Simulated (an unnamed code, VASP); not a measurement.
**Two plane-wave programs on KTaS3**

File INCAR:

```
SYSTEM = KTaS3
ALGO = Normal
EDIFF = 1E-6
EDIFFG = -0.04
ENCUT = 600
GGA = PE
IBRION = 2
ISIF = 3
ISMEAR = 0
LASPH = .TRUE.
LCHARG = .FALSE.
LREAL = .FALSE.
LWAVE = .FALSE.
NELM = 80
NSW = 90
PREC = Accurate
SIGMA = 0.1
```

File KPOINTS:

```
k-points
0
G
  4 4 4
  0 0 0
```

File POSCAR:

```
KTaS3
1.0
    7.0582661400      0.0000000000      0.0000000000
    0.0000000000      7.0582661400      0.0000000000
    0.0000000000      0.0000000000      4.9909478500
K Ta S
2 2 6
Direct
    0.0000000000      0.5000000000      0.5000000000
    0.5000000000      0.0000000000      0.5000000000
    0.5000000000      0.5000000000      0.0000000000
    0.0000000000      0.0000000000      0.0000000000
    0.7863090500      0.2863090500      0.0000000000
    0.7136909500      0.7863090500      0.0000000000
    0.5000000000      0.5000000000      0.5000000000
    0.2136909500      0.7136909500      0.0000000000
    0.2863090500      0.2136909500      0.0000000000
    0.0000000000      0.0000000000      0.5000000000
```

Input for the unnamed code:

```yaml
crystal:
  lattice:
    - [7.05826614, 0.0, 0.0]
    - [0.0, 7.05826614, 0.0]
    - [0.0, 0.0, 4.99094785]
  atoms:
    - { symbol: K, position: [0.0, 0.5, 0.5] }
    - { symbol: K, position: [0.5, 0.0, 0.5] }
    - { symbol: Ta, position: [0.5, 0.5, 0.0] }
    - { symbol: Ta, position: [0.0, 0.0, 0.0] }
    - { symbol: S, position: [0.78630905, 0.28630905, 0.0] }
    - { symbol: S, position: [0.71369095, 0.78630905, 0.0] }
    - { symbol: S, position: [0.5, 0.5, 0.5] }
    - { symbol: S, position: [0.21369095, 0.71369095, 0.0] }
    - { symbol: S, position: [0.28630905, 0.21369095, 0.0] }
    - { symbol: S, position: [0.0, 0.0, 0.5] }
basis:
  ecutwfc: 420
kpoints:
  mp_grid: { grid: [4, 4, 4] }
hamiltonian:
  xc: pbe
scf:
  occupations: { method: gaussian, width: 0.1 }
  lower_state_search: "off"
output:
  forces: true
  stress: true
  eigenvalues: true
relax:
  adjacent_minimum: "off"
  f_tol: 0.04
  max_steps: 70
  cell: { stress_tol: 0.4 }
```

Alike in both runs: task relaxation of cell and atoms; functional PBE; k mesh 4 × 4 × 4; occupations gaussian, width 0.1 eV; no spin polarisation.

```csv
,VASP,unnamed code
version,VASP 6.6.1,unnamed code
potentials or method,"VASP PAW PBE potentials, release 64 (K_sv, Ta_pv, S)","scalar-relativistic, plane waves, PAW"
plane-wave cutoff (eV),600,420
valence electrons in the cell,76,80
```

|  | VASP | unnamed code | unnamed code less VASP |
| --- | --- | --- | --- |
| gap on the k mesh at the Fermi level, each at its own relaxed structure (eV) | none | none | - |
| relaxed volume (Å³/atom) | 22.71 | 22.78 | +0.072 |
| relaxed length of the cell vector where the two differ most in proportion (Å) | 6.817 | 6.830 | +0.0132 |

A gap of «none» marks a metal or a gap that the smearing closes. VASP's potentials hold 76 valence electrons a cell and the unnamed code's 80, so a difference there can come from the potentials and not from the codes.

Spin-orbit coupling is off throughout.

Time and hardware:

|  | unnamed code | VASP |
| --- | --- | --- |
| wall time | 153 s | not given |
| run on | 1 thread | 1 core |
| processor | Intel Xeon at 2.5 GHz (Skylake/Cascade Lake) | AMD EPYC 9R45 (Zen 5) |
| launch command | `dft run input.yaml --threads 1 --pin off --max-ram 2560MiB --backend cpu --events-out ev --progress --plain --runs-dir out` | `mpirun -np 1 vasp_std > vasp.out` |

Each run was timed once on a host shared with other jobs, which can slow it. The unnamed code's time covers its whole relaxation, of 5 steps. The unnamed code was a development build.
